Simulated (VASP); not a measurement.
# V3F7 (P4/mmm) in VASP: single point with PBE

Aim: the single point of V3F7 with PBE.

All numbers are computed with VASP 6.6.1; they aren't measurements. Logs are shortened: lines on timing, memory, paths and dates and some standing lists are left out, and cuts for length are marked.

**1. The cell of the first run**

Symmetry: P4/mmm, No. 123, tetragonal system. The conventional cell has a = 7.811 Å, b = 7.811 Å, c = 3.902 Å, α = 90.00°, β = 90.00°, γ = 90.00°. Within 2.6 Å of V (site symmetry 4/mmm) lie 6 F at 1.95 to 1.98 Å. Within 2.6 Å of V (site symmetry mmm) lie 4 F at 1.93 to 1.95 Å. F (site symmetry 4/mmm) has 2 V at 1.95 Å within 2.6 Å. Within 2.6 Å of F (site symmetry m2m) lie 2 V at 1.93 to 1.98 Å. Within 2.6 Å of F (site symmetry mmm) lie 2 V at 1.95 Å.

The cell was generated, and may not be a known phase.

**2. Single point, PBE, collinear spin, ferromagnetic start**

Contents of INCAR:

```
SYSTEM = V3F7
PREC = Accurate ; ENCUT = 520
EDIFF = 1E-7 ; ISMEAR = 0
SIGMA = 0.1 ; LREAL = .FALSE.
LASPH = .TRUE. ; NELM = 150
ALGO = Normal ; ISIF = 2
LWAVE = .FALSE. ; LCHARG = .FALSE.
ISPIN = 2 ; MAGMOM = 2 2 2 0 0 0 0 0 0 0
LORBIT = 11 ; LMAXMIX = 4
GGA = PE ; NBANDS = 59
```

Contents of KPOINTS:

```
regular mesh
0
G
  2 2 4
  0 0 0
```

Contents of POSCAR:

```
V3F7
1.0
    7.8109185182      0.0000000000      0.0000000000
    0.0000000000      7.8109185182      0.0000000000
    0.0000000000      0.0000000000      3.9022936584
V F
3 7
Direct
    0.0000000000      0.0000000000      0.0000000000
    0.0000000000      0.5000000000      0.0000000000
    0.5000000000      0.0000000000      0.0000000000
    0.0000000000      0.0000000000      0.5000000000
    0.0000000000      0.7471485634      0.0000000000
    0.0000000000      0.2528514366      0.0000000000
    0.7471485634      0.0000000000      0.0000000000
    0.2528514366      0.0000000000      0.0000000000
    0.0000000000      0.5000000000      0.5000000000
    0.5000000000      0.0000000000      0.5000000000
```

Potentials or basis: VASP PAW PBE potentials, release 64 (V_sv, F).

On the command line:

```bash
> cat potpaw_PBE.64/V_sv/POTCAR potpaw_PBE.64/F/POTCAR > POTCAR
> mpirun -np 1 vasp_std > vasp.out
```

OUTCAR:

```text
SYSTEM = V3F7
   PREC = Accurate
   ENCUT = 520
   EDIFF = 1E-7
   ISMEAR = 0
   LREAL = .FALSE.
   LASPH = .TRUE.
   NELM = 150
   ISIF = 2
   ISPIN = 2
   LORBIT = 11
   GGA = PE

 ion  position               nearest neighbor table
   1  0.000  0.000  0.000-   4 1.95   4 1.95   6 1.98   7 1.98   8 1.98   5 1.98
   2  0.000  0.500  0.000-   5 1.93   6 1.93   9 1.95   9 1.95
   3  0.500  0.000  0.000-   7 1.93   8 1.93  10 1.95  10 1.95
   4  0.000  0.000  0.500-   1 1.95   1 1.95
   5  0.000  0.747  0.000-   2 1.93   1 1.98
   6  0.000  0.253  0.000-   2 1.93   1 1.98
   7  0.747  0.000  0.000-   3 1.93   1 1.98
   8  0.253  0.000  0.000-   3 1.93   1 1.98
   9  0.000  0.500  0.500-   2 1.95   2 1.95
  10  0.500  0.000  0.500-   3 1.95   3 1.95

  LATTYP: Found a simple tetragonal cell.
 ALAT       =     7.8109185182
 C/A-ratio  =     0.4995947211

  Lattice vectors:

 A1 = (   7.8109185182,   0.0000000000,   0.0000000000)
 A2 = (   0.0000000000,   7.8109185182,   0.0000000000)
 A3 = (   0.0000000000,   0.0000000000,   3.9022936584)

Analysis of symmetry for initial positions (statically):
=====================================================================
 Subroutine PRICEL returns:
 Original cell was already a primitive cell.

 Routine SETGRP: Setting up the symmetry group for a
 simple tetragonal supercell.

 Subroutine GETGRP returns: Found 16 space group operations
 (whereof 16 operations were pure point group operations)
 out of a pool of 16 trial point group operations.

The static configuration has the point symmetry D_4h.

Analysis of symmetry for dynamics (positions and initial velocities):
=====================================================================
 Subroutine PRICEL returns:
 Original cell was already a primitive cell.

 Routine SETGRP: Setting up the symmetry group for a
 simple tetragonal supercell.

 Subroutine GETGRP returns: Found 16 space group operations
 (whereof 16 operations were pure point group operations)
 out of a pool of 16 trial point group operations.

The dynamic configuration has the point symmetry D_4h.

Analysis of structural, dynamic, and magnetic symmetry:
=====================================================================
 Subroutine PRICEL returns:
 Original cell was already a primitive cell.

 Routine SETGRP: Setting up the symmetry group for a
 simple tetragonal supercell.

 Subroutine GETGRP returns: Found 16 space group operations
 (whereof 16 operations were pure point group operations)
 out of a pool of 16 trial point group operations.

The overall configuration has the point symmetry D_4h.

 Subroutine INISYM returns: Found 16 space group operations
 (whereof 16 operations are pure point group operations),
 and found     1 'primitive' translations

----------------------------------------------------------------------------------------

                                     Primitive cell

  volume of cell :     238.0807

  direct lattice vectors                    reciprocal lattice vectors
     7.810918518  0.000000000  0.000000000     0.128025916  0.000000000  0.000000000
     0.000000000  7.810918518  0.000000000     0.000000000  0.128025916  0.000000000
     0.000000000  0.000000000  3.902293658     0.000000000  0.000000000  0.256259546

  length of vectors
     7.810918518  7.810918518  3.902293658     0.128025916  0.128025916  0.256259546

  position of ions in fractional coordinates (direct lattice)
     0.000000000  0.000000000  0.000000000
     0.000000000  0.500000000  0.000000000
     0.500000000  0.000000000  0.000000000
     0.000000000  0.000000000  0.500000000
     0.000000000  0.747148563  0.000000000
     0.000000000  0.252851437  0.000000000
     0.747148563  0.000000000  0.000000000
     0.252851437  0.000000000  0.000000000
     0.000000000  0.500000000  0.500000000
     0.500000000  0.000000000  0.500000000

  ion indices of the primitive-cell ions
[... 53 lines left out ...]
   dimension x,y,z NGXF=   120 NGYF=  120 NGZF=   60
   ions per type =               3   7
   NGX,Y,Z   is equivalent  to a cutoff of  12.77, 12.77, 12.78 a.u.
   NGXF,Y,Z  is equivalent  to a cutoff of  25.54, 25.54, 25.56 a.u.
 SYSTEM =  V3F7
   PREC   = accura    normal or accurate (medium, high low for compatibility)
   ISTART =      0    job   : 0-new  1-cont  2-samecut
   ICHARG =      2    charge: 1-file 2-atom 10-const
   ISPIN  =      2    spin polarized calculation?
   LNONCOLLINEAR =      F non collinear calculations
   LSORBIT =      F    spin-orbit coupling
   LASPH  =      T    aspherical Exc in radial PAW
   ENCUT  =  520.0 eV  38.22 Ry    6.18 a.u.  14.52 14.52  7.26*2*pi/ulx,y,z
   NELM   =    150;   NELMIN=  2; NELMDL= -5     # of ELM steps
   EDIFF  = 0.1E-06   stopping-criterion for ELM
   LREAL  =      F    real-space projection
   EDIFFG = 0.1E-05   stopping-criterion for IOM
   NSW    =      0    number of steps for IOM
   IBRION =     -1    ionic relax: 0-MD 1-quasi-New 2-CG
   NFREE  =      0    steps in history (QN), initial steepest desc. (CG)
   ISIF   =      2    stress and relaxation
   ISYM   =      2    0-nonsym 1-usesym 2-fastsym
   POTIM  = 0.5000    time-step for ionic-motion
   TEBEG  =    0.0;   TEEND  =   0.0 temperature during run
   PSTRESS=    0.0 pullay stress
   NELECT =      88.0000    total number of electrons
   NUPDOWN=      -1.0000    fix difference up-down
   EMIN   =  10.00;   EMAX   =-10.00  energy-range for DOS
   EFERMI =   0.00;   METHOD = LEGACY
   ISMEAR =     0;   SIGMA  =   0.10  broadening in eV -4-tet -1-fermi 0-gaus
   EFERMI_NEDOS =   21; number of points for ismear=-14 and -15
   IALGO  =     38    algorithm
   IMIX   =      4    mixing-type and parameters
     AMIX     =   0.40;   BMIX     =  1.00
     AMIX_MAG =   1.60;   BMIX_MAG =  1.00
  volume/ion in A,a.u.               =      23.81       160.66
  Fermi-wavevector in a.u.,A,eV,Ry     =   1.174882  2.220205 18.780778  1.380348
  Thomas-Fermi vector in A             =   2.311272
   LORBIT       =     11    0 simple, 1 ext, 2 COOP (PROOUT), +10 PAW based schemes
   GGA     = PE    functional components
   LHFCALC =     F    Hartree Fock is set to
   AEXX    =    0.0000 exact exchange contribution
   IVDW    =     0    specifies the selected vdW correction
   LEPSILON=     F    determine dielectric tensor
   LRPA    =     F    only Hartree local field effects (RPA)
 spin polarized calculation
 Gauss-broadening in eV      SIGMA  =   0.10
  energy-cutoff  :      520.00
  volume of cell :      238.08
 maximum number of plane-waves:      6447
 NGX is ok and might be reduce to    60

 number of electron      88.0000020 magnetization       8.0000112

 Free energy of the ion-electron system (eV)
  ---------------------------------------------------
  ext. energy  EPLUGINS =         0.00000000
  ---------------------------------------------------
  free energy    TOTEN  =       -64.52466752 eV

  energy without entropy =      -64.48027110  energy(sigma->0) =      -64.50246931

 E-fermi :   0.3479     XC(G=0):  -6.4110

 val. band max:        0.3475894921   @ k =   0.5000   0.0000   0.2500
 cond. band min:       0.3653188813   @ k =   0.5000   0.5000   0.2500
 fundamental gap:      0.0177293892
 Fermi energy:         0.3478657099

 spin component 1

 k-point     1 :       0.0000    0.0000    0.0000
  band No.  band energies     occupation
      1     -65.6484      1.00000
      2     -65.2108      1.00000
      3     -65.2107      1.00000
      4     -39.5378      1.00000
      5     -39.5377      1.00000
      6     -39.4752      1.00000
[... 520 lines left out ...]
     55       3.4385      0.00000
     56       3.9685      0.00000
 Fermi energy:         0.3478657099

 spin component 2

 k-point     1 :       0.0000    0.0000    0.0000
  band No.  band energies     occupation
      1     -63.5099      1.00000
      2     -62.7053      1.00000
      3     -62.7053      1.00000
      4     -37.4471      1.00000
      5     -37.4471      1.00000
      6     -37.3675      1.00000
[... 520 lines left out ...]
     55       4.6370      0.00000
     56       5.0272      0.00000
 [bands above 56 left out]

------------------------ aborting loop because EDIFF is reached ----------------------------------------

  FORCE on cell =-STRESS in cart. coord.  units (eV):
  Direction    XX          YY          ZZ          XY          YZ          ZX
  --------------------------------------------------------------------------------------
  -------------------------------------------------------------------------------------
  Total       -0.3028858     -0.3028858     -0.0572206     -0.0000000      0.0000000     -0.0000000
  in kB       -2.0382871     -2.0382871     -0.3850694     -0.0000000      0.0000000     -0.0000000
  external PRESSURE =      -1.4872145 kB  Pullay stress =       0.0000000 kB

 VOLUME and BASIS-vectors are now :
 -----------------------------------------------------------------------------
  energy-cutoff  :      520.00
  volume of cell :      238.08
      direct lattice vectors                 reciprocal lattice vectors
     7.810918518  0.000000000  0.000000000     0.128025916  0.000000000  0.000000000
     0.000000000  7.810918518  0.000000000     0.000000000  0.128025916  0.000000000
     0.000000000  0.000000000  3.902293658     0.000000000  0.000000000  0.256259546

 POSITION                                       TOTAL-FORCE (eV/Angst)
 -----------------------------------------------------------------------------------
      0.00000      0.00000      0.00000         0.000000      0.000000      0.000000
      0.00000      3.90546      0.00000         0.000000      0.000000      0.000000
      3.90546      0.00000      0.00000         0.000000      0.000000      0.000000
      0.00000      0.00000      1.95115         0.000000      0.000000      0.000000
      0.00000      5.83592      0.00000        -0.000000      0.020668      0.000000
      0.00000      1.97500      0.00000         0.000000     -0.020668     -0.000000
      5.83592      0.00000      0.00000         0.020668      0.000000      0.000000
      1.97500      0.00000      0.00000        -0.020668     -0.000000      0.000000
      0.00000      3.90546      1.95115         0.000000      0.000000      0.000000
      3.90546      0.00000      1.95115         0.000000      0.000000      0.000000
 -----------------------------------------------------------------------------------
    total drift:                                0.000000      0.000000      0.000000

  FREE ENERGIE OF THE ION-ELECTRON SYSTEM (eV)
  ---------------------------------------------------
  free  energy   TOTEN  =       -64.5246675220 eV

  energy  without entropy=      -64.4802710973  energy(sigma->0) =      -64.50246931

 total charge

# of ion       s       p       d       tot
------------------------------------------
    1        2.176   6.185   2.913  11.274
    2        2.189   6.132   3.022  11.342
    3        2.189   6.132   3.022  11.342
    4        1.734   4.383   0.000   6.117
    5        1.734   4.377   0.000   6.111
    6        1.734   4.377   0.000   6.111
    7        1.734   4.377   0.000   6.111
    8        1.734   4.377   0.000   6.111
    9        1.734   4.374   0.000   6.108
   10        1.734   4.374   0.000   6.108
--------------------------------------------------
tot         18.693  49.087   8.956  76.736

 magnetization (x)

# of ion       s       p       d       tot
------------------------------------------
    1        0.010   0.012   2.040   2.062
    2        0.065   0.012   2.418   2.495
    3        0.065   0.012   2.418   2.495
    4       -0.001   0.013   0.000   0.012
    5       -0.001  -0.006   0.000  -0.008
    6       -0.001  -0.006   0.000  -0.008
    7       -0.001  -0.006   0.000  -0.008
    8       -0.001  -0.006   0.000  -0.008
    9       -0.001  -0.016   0.000  -0.017
   10       -0.001  -0.016   0.000  -0.017
--------------------------------------------------
tot          0.132  -0.009   6.876   6.999
```

It used 510 s of CPU time on 1 thread of Intel Xeon 8481C, with other jobs on the host.

Results:

```yaml
Free_energy: -64.5247 eV
Pressure: -0.1 GPa
Largest_force: 0.021 eV/Å
Band_gap_on_the_k_mesh: zero (filled and empty bands overlap)
Net_moment: 8.00 μB per cell
Site_moments: V +2.06, +2.50 (each value once); F +0.01, -0.01, -0.02 (each value once) μB
Valence_electrons_inside_the_program's_atomic_spheres: V 11.27, 11.34 (each value once); F 6.12, 6.11 (each value once)
```

Forces on the atoms (eV/Å):
```
V    0.000  0.000  0.000
V    0.000  0.000  0.000
V    0.000  0.000  0.000
F    0.000  0.000  0.000
F    0.000  0.021  0.000
F    0.000 -0.021  0.000
F    0.021  0.000  0.000
F   -0.021  0.000  0.000
F    0.000  0.000  0.000
F    0.000  0.000  0.000
```

Caveat: the k points lie up to 0.40 Å⁻¹ apart, too coarse for converged energies and pressures of a metal; semilocal functionals often make such compounds metallic where correlation or magnetic order opens a gap, which also shifts bond lengths. With open d or f shells a metallic result of PBE can be an artefact of self-interaction; +U or a hybrid may open a gap.
